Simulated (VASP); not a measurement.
# In16AgO24 (a cell with a defect) in VASP: a series of runs

In16AgO24 (a cell with a defect) is run at these levels: PBE; tasks: single point.

Program: VASP 6.6.1. These are calculated values, not measurements. Logs are shortened: lines on timing, memory, paths and dates and some standing lists are left out, and cuts for length are marked.

**1. The cell of the first run**

The cell holds a defect, 41 atoms: a = 8.910 Å, b = 8.910 Å, c = 8.910 Å, α = 109.47°, β = 109.47°, γ = 109.47°.

**2. Single point, PBE**

Input file INCAR:

```
PREC = Accurate ; ENCUT = 520
EDIFF = 1E-6 ; ISMEAR = -1
SIGMA = 0.01 ; LREAL = Auto
LASPH = True ; NELM = 120
ALGO = Normal ; ISIF = 2
LWAVE = False ; LCHARG = False
GGA = PE ; NELECT = 362.0
NBANDS = 208 ; GGA_COMPAT = False
```

Input file KPOINTS:

```
Automatic mesh
0
Gamma
  1 1 1
```

Input file POSCAR:

```
In16AgO24
1.0
   -5.1442825100      5.1442825100      5.1442825100
    5.1442825100     -5.1442825100      5.1442825100
    5.1442825100      5.1442825100     -5.1442825100
In O Ag
16 24 1
Direct
    0.2858815582      0.5321409729      0.7532305997
    0.7186222749      0.4628634791      0.2497727326
    0.0084241097      0.5109765054      0.0065798291
    0.0084883557      0.0027579162      0.5027004242
    0.7548360714      0.2936943096      0.5359535552
    0.2403125212      0.7130901137      0.4625242675
    0.8287057508      0.0870603430      0.7571702161
    0.2160812509      0.9628874368      0.2488473363
    0.5321409729      0.7470094211      0.2750282468
    0.7600448639      0.7768755880      0.0577320548
    0.4993555457      0.0018867549      0.0095432162
    0.4702405040      0.4574446476      0.4578460641
    0.2566815678      0.2118042697      0.9613048059
    0.4683278952      0.2484162753      0.7174945180
    0.9729103116      0.2557457716      0.2279727052
    0.0337503820      0.7486765147      0.7819850469
    0.4963964353      0.7287871521      0.4891993189
    0.7667990614      0.5464454945      0.5376291047
    0.5125171479      0.2301505599      0.9606230782
    0.7782820038      0.7290279048      0.2794677386
    0.2275107360      0.4498872283      0.4675131071
    0.2704351865      0.0051120832      0.0432775610
    0.4578898992      0.4537016572      0.2128880943
    0.9557550524      0.7290014677      0.9932447314
    0.7385385606      0.2343521176      0.2789523120
    0.9653236366      0.5081524965      0.2357649483
    0.2403905691      0.9636956155      0.5101752275
    0.0617049121      0.2872433614      0.0198096624
    0.0403658818      0.4954837716      0.7666703748
    0.7409571680      1.0187818204      0.9934659479
    0.2738615147      0.7403709832      0.2232162596
    0.9989042184      0.9588047488      0.7281892067
    0.7360488062      0.2798801382      0.7762780314
    0.2697050555      0.7714895114      0.7296811543
    0.2296085990      0.2712154702      0.7359001946
    0.4987805384      0.7641576823      0.0373000510
    0.0131120326      0.0433604686      0.2772195145
    0.7677475901      0.0411770737      0.4886766998
    0.5455570324      0.5336097881      0.7773449441
    0.4634023297      0.2184718662      0.4534448673
    0.6433290733      0.8006782271      0.7513367496
```

Potentials or basis: VASP PAW PBE potentials, release 64 (In_d, O, Ag).

Run with:

```bash
cat potpaw_PBE.64/In_d/POTCAR potpaw_PBE.64/O/POTCAR potpaw_PBE.64/Ag/POTCAR > POTCAR
mpirun -np 1 vasp_gam > vasp.out
```

OUTCAR:

```text
PREC = Accurate
   ENCUT = 520
   EDIFF = 1E-6
   ISMEAR = -1
   LREAL = Auto
   LASPH = True
   NELM = 120
   ISIF = 2
   GGA = PE
   NELECT = 362.0

 ion  position               nearest neighbor table
   1  0.286  0.532  0.753-  35 2.15  29 2.15  21 2.22  36 2.23  39 2.25  34 2.26  41 3.29  14 3.42
                            11 3.43  16 3.43   6 3.46  10 3.50  12 3.54   9 3.82  15 3.84   4 3.86
   2  0.719  0.463  0.250-  20 2.15  26 2.15  25 2.19  23 2.20  19 2.25  18 2.26  12 3.33   5 3.35
                            11 3.36  15 3.38  13 3.40   9 3.45  10 3.72   6 3.82   3 3.89  16 3.89
   3  0.008  0.511  0.007-  31 2.14  24 2.18  26 2.21  33 2.21  29 2.21  28 2.23   7 3.13   8 3.30
                             6 3.33  16 3.37   5 3.43  15 3.48  10 3.76   9 3.82   1 3.86   2 3.89
   4  0.008  0.003  0.503-  37 2.17  35 2.18  27 2.19  32 2.19  20 2.20  38 2.25   7 3.22  10 3.24
                            13 3.35  14 3.35   8 3.37   9 3.47   6 3.81  15 3.85   1 3.86  16 3.88
   5  0.755  0.294  0.536-  25 2.11  38 2.20  18 2.21  29 2.22  40 2.23  33 2.24   7 3.17  12 3.32
                            16 3.34   2 3.35   3 3.43  14 3.43  11 3.84  15 3.85   1 3.89   8 3.95
   6  0.240  0.713  0.463-  27 2.13  34 2.16  26 2.16  17 2.16  21 2.33  31 2.33  41 3.28   3 3.33
                            15 3.34   8 3.39   1 3.46   9 3.51  12 3.53   4 3.81   2 3.82  16 3.86
   7  0.829  0.087  0.757-  28 2.12  33 2.12  38 2.13  32 2.21  41 2.51  30 2.65  17 2.93   3 3.13
                             5 3.17  13 3.21   4 3.22  15 3.52   9 3.61  14 3.89
   8  0.216  0.963  0.249-  40 2.14  22 2.16  31 2.17  37 2.21  24 2.24  27 2.26   3 3.30  10 3.34
                             4 3.37   6 3.39  16 3.42  14 3.44  12 3.62  11 3.81   9 3.89  15 3.92
   9  0.532  0.747  0.275-  17 2.08  36 2.10  31 2.17  20 2.24  23 2.28  38 2.29  10 3.25   2 3.45
                             4 3.47  12 3.47   6 3.51   7 3.61  11 3.79   1 3.82   3 3.82   8 3.89
  10  0.760  0.777  0.058-  20 2.12  24 2.13  37 2.22  36 2.23  39 2.24  30 2.45  41 2.69   4 3.24
                             9 3.25   8 3.34   1 3.50  15 3.53  11 3.55   2 3.72   3 3.76  14 3.90
  11  0.499  0.002  0.010-  30 2.16  22 2.17  19 2.19  36 2.21  25 2.22  34 2.24  41 3.30  13 3.31
                             2 3.36  16 3.39   1 3.43  15 3.45  10 3.55   9 3.79   8 3.81   5 3.84
  12  0.470  0.457  0.458-  40 2.10  23 2.14  21 2.17  18 2.26  17 2.26  39 2.48  41 2.72   5 3.32
                             2 3.33  14 3.42   9 3.47   6 3.53   1 3.54   8 3.62  13 3.63  15 3.64
  13  0.257  0.212  0.961-  23 2.10  35 2.20  28 2.21  32 2.22  22 2.22  19 2.23   7 3.21  11 3.31
                            14 3.34   4 3.35   2 3.40  16 3.40  12 3.63   1 3.87   9 3.91   8 3.94
  14  0.468  0.248  0.717-  19 2.14  33 2.16  39 2.21  27 2.22  35 2.26  40 2.26  13 3.34   4 3.35
                             1 3.42  12 3.42   5 3.43   8 3.44   7 3.89   2 3.90  10 3.90   6 3.91
  15  0.973  0.256  0.228-  30 2.09  21 2.09  37 2.19  25 2.24  26 2.25  28 2.31   6 3.34   2 3.38
                            11 3.45   3 3.48   7 3.52  10 3.53  12 3.64   1 3.84   5 3.85   4 3.85
  16  0.034  0.749  0.782-  32 2.17  18 2.17  29 2.24  22 2.25  24 2.25  34 2.26   5 3.34   3 3.37
[... 11 lines left out ...]
  27  0.240  0.964  0.510-   6 2.13   4 2.19  14 2.22   8 2.26
  28  0.062  0.287  0.020-   7 2.12  13 2.21   3 2.23  15 2.31
  29  0.040  0.495  0.767-   1 2.15   3 2.21   5 2.22  16 2.24
  30  0.741  0.019  0.993-  41 2.00  15 2.09  11 2.16  10 2.45   7 2.65
  31  0.274  0.740  0.223-   3 2.14   9 2.17   8 2.17   6 2.33
  32  0.999  0.959  0.728-  16 2.17   4 2.19   7 2.21  13 2.22
  33  0.736  0.280  0.776-   7 2.12  14 2.16   3 2.21   5 2.24
  34  0.270  0.771  0.730-   6 2.16  11 2.24   1 2.26  16 2.26
  35  0.230  0.271  0.736-   1 2.15   4 2.18  13 2.20  14 2.26
  36  0.499  0.764  0.037-   9 2.10  11 2.21   1 2.23  10 2.23
  37  0.013  0.043  0.277-   4 2.17  15 2.19   8 2.21  10 2.22
  38  0.768  0.041  0.489-   7 2.13   5 2.20   4 2.25   9 2.29
[... 44 lines left out ...]
   TEBEG  =    0.0;   TEEND  =   0.0 temperature during run
   PSTRESS=    0.0 pullay stress
   NELECT =     362.0000    total number of electrons
   NUPDOWN=      -1.0000    fix difference up-down
   EMIN   =  10.00;   EMAX   =-10.00  energy-range for DOS
   EFERMI =   0.00;   METHOD = LEGACY
   ISMEAR =    -1;   SIGMA  =   0.01  broadening in eV -4-tet -1-fermi 0-gaus
   EFERMI_NEDOS =   21; number of points for ismear=-14 and -15
   IALGO  =     38    algorithm
   IMIX   =      4    mixing-type and parameters
     AMIX     =   0.40;   BMIX     =  1.00
     AMIX_MAG =   1.60;   BMIX_MAG =  1.00
  volume/ion in A,a.u.               =      13.28        89.63
  Fermi-wavevector in a.u.,A,eV,Ry     =   1.428783  2.700008 27.775209  2.041420
  Thomas-Fermi vector in A             =   2.548807
   LORBIT       =      0    0 simple, 1 ext, 2 COOP (PROOUT), +10 PAW based schemes
   GGA     = PE    functional components
   LHFCALC =     F    Hartree Fock is set to
   AEXX    =    0.0000 exact exchange contribution
   IVDW    =     0    specifies the selected vdW correction
   LEPSILON=     F    determine dielectric tensor
   LRPA    =     F    only Hartree local field effects (RPA)
 non-spin polarized calculation
  energy-cutoff  :      520.00
  volume of cell :      544.55
 maximum number of plane-waves:      7314
 NGX is ok and might be reduce to    70
   NGX = 33   NGY = 33   NGZ = 33

 number of electron     361.9999990 magnetization

 Free energy of the ion-electron system (eV)
  ---------------------------------------------------
  ext. energy  EPLUGINS =         0.00000000
  ---------------------------------------------------
  free energy    TOTEN  =      -227.43155410 eV

  energy without entropy =     -227.43155410  energy(sigma->0) =     -227.43155410

 E-fermi :   5.7180     XC(G=0): -10.9334

 val. band max:        5.4621236087   @ k =   0.0000   0.0000   0.0000
 cond. band min:       6.2259048631   @ k =   0.0000   0.0000   0.0000
 fundamental gap:      0.7637812544
 Fermi energy:         5.7179631488

 k-point     1 :       0.0000    0.0000    0.0000
  band No.  band energies     occupation
      1     -12.3812      2.00000
      2     -11.9951      2.00000
      3     -11.9041      2.00000
      4     -11.8139      2.00000
      5     -11.7069      2.00000
      6     -11.6586      2.00000
[... 185 lines left out ...]
    192      10.8802      0.00000
    193      10.9242      0.00000
 [bands above 193 left out]

------------------------ aborting loop because EDIFF is reached ----------------------------------------

  FORCE on cell =-STRESS in cart. coord.  units (eV):
  Direction    XX          YY          ZZ          XY          YZ          ZX
  --------------------------------------------------------------------------------------
  -------------------------------------------------------------------------------------
  Total       10.8192600      7.8588625      8.5866051      6.1042402     -1.4041925      1.8564447
  in kB       31.8327177     23.1225564     25.2637403     17.9600597     -4.1314529      5.4620814
  external PRESSURE =      26.7396714 kB  Pullay stress =       0.0000000 kB

 VOLUME and BASIS-vectors are now :
 -----------------------------------------------------------------------------
  energy-cutoff  :      520.00
  volume of cell :      544.55
      direct lattice vectors                 reciprocal lattice vectors
    -5.144282510  5.144282510  5.144282510     0.000000000  0.097195284  0.097195284
     5.144282510 -5.144282510  5.144282510     0.097195284  0.000000000  0.097195284
     5.144282510  5.144282510 -5.144282510     0.097195284  0.097195284  0.000000000

 POSITION                                       TOTAL-FORCE (eV/Angst)
 -----------------------------------------------------------------------------------
      5.14166      2.60800      0.33331         0.001099     -0.020923      0.013560
     -0.03079      2.60060      4.79300         0.011911     -0.009872      0.025255
      2.61912     -2.55142      2.63810        -0.024451      0.003383     -0.009300
      2.55655      2.61551     -2.52818        -0.003620     -0.026149     -0.028052
      0.38485      5.12934      2.63684        -0.000829      0.043624     -0.027423
      4.81146     -0.05275      2.52522        -0.007650      0.027561      0.000830
[... 33 lines left out ...]
      1.07266      3.59264      1.17510        -0.004246      0.015724      0.002142
      4.67454      3.05564      3.56329        -0.012137     -0.005440     -0.023101
 -----------------------------------------------------------------------------------
    total drift:                               -0.026390      0.050431      0.003345

  FREE ENERGIE OF THE ION-ELECTRON SYSTEM (eV)
  ---------------------------------------------------
  free  energy   TOTEN  =      -227.4315541015 eV

  energy  without entropy=     -227.4315541015  energy(sigma->0) =     -227.43155410
```

Wall time 9.5 min (1 thread of Intel Xeon 8259CL, shared host); peak memory 0.7 GiB.

Results:

```
Free energy   : -227.4316 eV
Largest force : 0.066 eV/Å
```

Forces on the atoms (eV/Å):
```
In   0.001 -0.021  0.014
In   0.012 -0.010  0.025
In  -0.024  0.003 -0.009
In  -0.004 -0.026 -0.028
In  -0.001  0.044 -0.027
In  -0.008  0.028  0.001
In  -0.008  0.008 -0.028
In   0.005  0.001  0.013
In   0.040  0.030  0.023
In  -0.018 -0.014 -0.009
In   0.009  0.001 -0.029
In   0.019 -0.019 -0.012
In  -0.007 -0.003  0.002
In  -0.008  0.010  0.000
In  -0.004  0.007  0.003
In   0.009 -0.002 -0.007
O    0.022  0.019  0.006
O    0.022 -0.011  0.007
O   -0.019  0.008  0.006
O    0.007  0.015 -0.001
O    0.015  0.014 -0.005
O    0.020  0.005  0.009
O   -0.001 -0.004  0.015
O   -0.015 -0.032  0.015
O   -0.011  0.011 -0.012
O    0.004 -0.016 -0.011
O    0.005 -0.001 -0.004
O    0.018  0.029  0.005
O   -0.006  0.005 -0.018
O   -0.052 -0.017  0.038
O    0.005 -0.014  0.002
O   -0.007  0.006 -0.021
O    0.020 -0.014 -0.005
O   -0.004 -0.003  0.011
O    0.014 -0.005  0.004
O    0.006 -0.015  0.004
O    0.001 -0.005  0.018
O   -0.033 -0.023  0.006
O   -0.009  0.000  0.022
O   -0.004  0.016  0.002
Ag  -0.012 -0.005 -0.023
```

Levels at points of the mesh, in eV from the Fermi level:
| k point | band 177 | band 178 | band 179 | band 180 | band 181 | band 182 | band 183 | band 184 | band 185 | band 186 |
| --- | --- | --- | --- | --- | --- | --- | --- | --- | --- | --- |
| (0.00, 0.00, 0.00) | -0.45 | -0.43 | -0.34 | -0.28 | -0.26 | 0.51 | 3.58 | 4.22 | 4.70 | 4.77 |

Caveat: the k points lie up to 0.86 Å⁻¹ apart, too coarse for converged energies, forces and pressures; the cell carries a net charge on a neutralising background, which shifts energy and pressure; the cell is charged against a uniform background, so pressure and absolute levels hang on convention; spin-orbit coupling is left out, which moves the levels of the heavy elements.

[end of part 1 of 2]
